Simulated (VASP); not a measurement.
Input of a VASP 6.6.1 run:

The input INCAR:

```
SYSTEM = LaN
PREC = Accurate
ENCUT = 600
EDIFF = 1E-7
ISMEAR = -1
SIGMA = 0.02
LREAL = .FALSE.
LASPH = .TRUE.
NELM = 200
ALGO = Normal
ISIF = 3
LWAVE = .FALSE.
LCHARG = .FALSE.
IBRION = 2
NSW = 80
EDIFFG = -0.005
GGA_COMPAT = .FALSE.
NELMIN = 4
LMAXMIX = 6
```

KPOINTS

```
Automatic mesh
0
G
  8 8 8
  0 0 0
```

File POSCAR:

```
LaN
1.0
    3.1713107258      0.0000000000      0.0000000000
    0.0000000000      3.1713107258      0.0000000000
    0.0000000000      0.0000000000      3.1713107258
La N
1 1
Direct
    0.0000000000      0.0000000000      0.0000000000
    0.5000000000      0.5000000000      0.5000000000
```

Potentials or basis: VASP PAW LDA potentials, release 64 (La, N).

Run with:

```console
$ cat potpaw_LDA.64/La/POTCAR potpaw_LDA.64/N/POTCAR > POTCAR
$ mpirun -np 1 vasp_std > vasp.out
```

Question: What does it give for the space group after relaxing (to 0.05 Å)?

Answer: Pm-3m (No. 221).

Question: Predict the relaxed volume.

Answer: 14.87 Å³/atom.

Question: Predict the band gap on the k mesh.

Answer: Zero (band 8 reaches 10.86 eV, above the bottom of band 9 at 10.38 eV).

Question: Estimate the relaxed cell.

Answer: a = 3.098 Å, b = 3.098 Å, c = 3.098 Å, α = 90.00°, β = 90.00°, γ = 90.00°.

The path:
| step | energy change (eV) | largest force (eV/Å) | pressure (GPa) | volume (Å³) |
| --- | --- | --- | --- | --- |
| 1 | 0.0000 | 0.0000 | -8.95 | 31.89 |
| 2 | -0.0084 | 0.0000 | 10.48 | 27.96 |
| 3 | -0.0638 | 0.0000 | -0.10 | 29.76 |
| 4 | -0.0638 | 0.0000 | 0.11 | 29.72 |
| 5 | -0.0638 | 0.0000 | -0.09 | 29.76 |
| 6 | -0.0638 | 0.0000 | 0.01 | 29.74 |

Caveat: spin-orbit coupling is left out, which moves the levels of the heavy elements.

Timing: the LDA cell relaxation behind this (2 atoms in its input) took 46 s on one MPI rank of Intel Xeon 6975P-C (Granite Rapids). The host was shared with other jobs, which can slow a run.
